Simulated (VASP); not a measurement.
Set up this calculation in VASP 6.6.1, as the native input.

- Task: single point
- Functional: PBE
- Potentials or basis: VASP PAW PBE potentials, release 64 (Ho_3, Mo_sv, N), 4f in core
- Cutoff: 600 eV
- k mesh: 5 × 5 × 2
- Occupations: gaussian, width 0.15 eV
- Spin: collinear spin
- Starting moments: [0.0, 1.0, 0.0, 0.0] μB
- Dipole correction: no
- Further INCAR settings: ALGO = Normal; EDIFF = 1e-06; NBANDS = 28

The structure of HoMoN2 lies in POSCAR:

```
HoMoN2
1.0
    1.5093481256     -3.0611911809      0.0000000000
    1.5093481256      3.0611911809      0.0000000000
    0.0000000000      0.0000000000      6.2460011129
Ho Mo N
1 1 2
Direct
    0.5000000000      0.5000000000      0.5000000000
    0.5000000000      0.5000000000      0.0000000000
    0.0000000000      0.0000000000      0.7753971558
    0.0000000000      0.0000000000      0.2246028442
```

The cell was generated, and may not be a known phase.

One way to write it, as run:

INCAR

```
SYSTEM = HoMoN2
PREC = Accurate
ENCUT = 600
EDIFF = 1E-6
ISMEAR = 0
SIGMA = 0.15
LREAL = .FALSE.
LASPH = .TRUE.
NELM = 200
ALGO = Normal
ISIF = 2
LWAVE = .FALSE.
LCHARG = .FALSE.
ISPIN = 2
MAGMOM = 0 1 0 0
LORBIT = 11
LMAXMIX = 6
GGA = PE
NBANDS = 28
GGA_COMPAT = .FALSE.
```

KPOINTS

```
regular mesh
0
G
  5 5 2
  0 0 0
```

Potentials or basis: VASP PAW PBE potentials, release 64 (Ho_3, Mo_sv, N), 4f in core.

Run with:

```sh
$ cat potpaw_PBE.64/Ho_3/POTCAR potpaw_PBE.64/Mo_sv/POTCAR potpaw_PBE.64/N/POTCAR > POTCAR
$ mpirun -np 1 vasp_std > vasp.out
```

Results of the run:

```
Pressure                                              : 0.7 GPa
Largest force                                         : 0.112 eV/Å
Net moment                                            : 0.00 μB per cell
Valence electrons inside the program's atomic spheres : Ho 8.93; Mo 12.29; N 3.67
```

Caveat: the k points lie up to 0.50 Å⁻¹ apart; the magnetic or orbital state may not be the lowest; the moments typed at the start vanished in this run.

Run time: 38 s on 1 thread of Intel(R) Xeon(R) 6975P-C (Granite Rapids), with other jobs on the host, peak memory 0.25 GiB.
